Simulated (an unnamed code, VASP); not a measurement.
# SnO2 in VASP and in the unnamed code

The input INCAR:

```
ALGO     = Normal         # electronic algorithm
EDIFF    = 1E-6           # SCF threshold, eV
ENCUT    = 520            # plane-wave cutoff, eV
ISIF     = 2              # what is computed and relaxed
ISMEAR   = 0              # smearing method
LASPH    = T              # aspherical terms in the spheres
LCHARG   = T              # write CHGCAR
LELF     = T              # ELF
LREAL    = F              # projectors in reciprocal space
LVHAR    = T            
LWAVE    = F              # write WAVECAR
NBANDS   = 20             # bands
NELM     = 80             # most SCF steps
PREC     = Accurate       # precision mode
SIGMA    = 0.05           # smearing width, eV
```

The input KPOINTS:

```
k-points
0
Gamma
  12 12 12
```

File POSCAR:

```
SnO2
1.0
    1.5780415591      0.9110827190      4.2163176994
   -1.5780415591      0.9110827190      4.2163176994
    0.0000000000     -1.8221654379      4.2163176994
Sn O
1 2
Direct
    0.5000000000      0.5000000000      0.5000000000
    0.2451905456      0.2451905456      0.2451905456
    0.7548094544      0.7548094544      0.7548094544
```

Input for the unnamed code:

```yaml
crystal:
  lattice:
    - [1.5780415591, 0.911082719, 4.2163176994]
    - [-1.5780415591, 0.911082719, 4.2163176994]
    - [0.0, -1.8221654379, 4.2163176994]
  atoms:
    - { symbol: Sn, position: [0.5, 0.5, 0.5] }
    - { symbol: O, position: [0.2451905456, 0.2451905456, 0.2451905456] }
    - { symbol: O, position: [0.7548094544, 0.7548094544, 0.7548094544] }
basis:
  ecutwfc: 420
kpoints:
  mp_grid: { grid: [12, 12, 12] }
hamiltonian:
  xc: lda
scf:
  occupations: { method: gaussian, width: 0.05 }
output:
  forces: true
  stress: true
  eigenvalues: true
  write_density: true
  write_potential: true
  elf: true
  volumetric_format: npy
```

Alike in both runs: task single point; functional LDA; k mesh 12 × 12 × 12; occupations gaussian, width 0.05 eV; no spin polarisation.

```csv
,VASP,unnamed code
version,VASP 6.6.1,unnamed code
potentials or method,"VASP PAW LDA potentials, release 64 (Sn_d, O)","scalar-relativistic, plane waves, PAW"
plane-wave cutoff (eV),520,420
valence electrons in the cell,26,26
```

|  | VASP | unnamed code | unnamed code less VASP |
| --- | --- | --- | --- |
| gap on the k mesh at the Fermi level (eV) | 1.92 | 1.91 | -0.005 |
| least direct gap on the mesh (eV) | 1.92 | 1.91 | -0.005 |
| pressure (GPa) | 4.5 | 3.4 | -1.07 |
| traceless stress, the component that is largest in VASP (GPa) | -4.41 | -3.73 | +0.679 |
| rms of the force components (eV/Å) | 0.005 | 0.029 | +0.0236 |

LDA's correlation is that of Perdew and Zunger in VASP and of Perdew and Wang (1992) in the unnamed code. Atom by atom the forces differ by 0.034 eV/Å (rms over components).

Run times:

|  | VASP | unnamed code |
| --- | --- | --- |
| wall time | not given | 7.1 s |
| run on | 1 core | 1 thread |
| processor | Intel Xeon Platinum 8488C (Sapphire Rapids) | Arm Neoverse V2 |
| launch command | `mpirun -np 1 vasp_std > vasp.out` | `dft run input.yaml --threads 1 --pin off --max-ram 2560MiB --backend cpu --events-out ev --progress --plain --runs-dir out` |

Each time is that of a single run on a shared host, so it is rough. A time includes anything else that the run computed. The unnamed code was a development build.
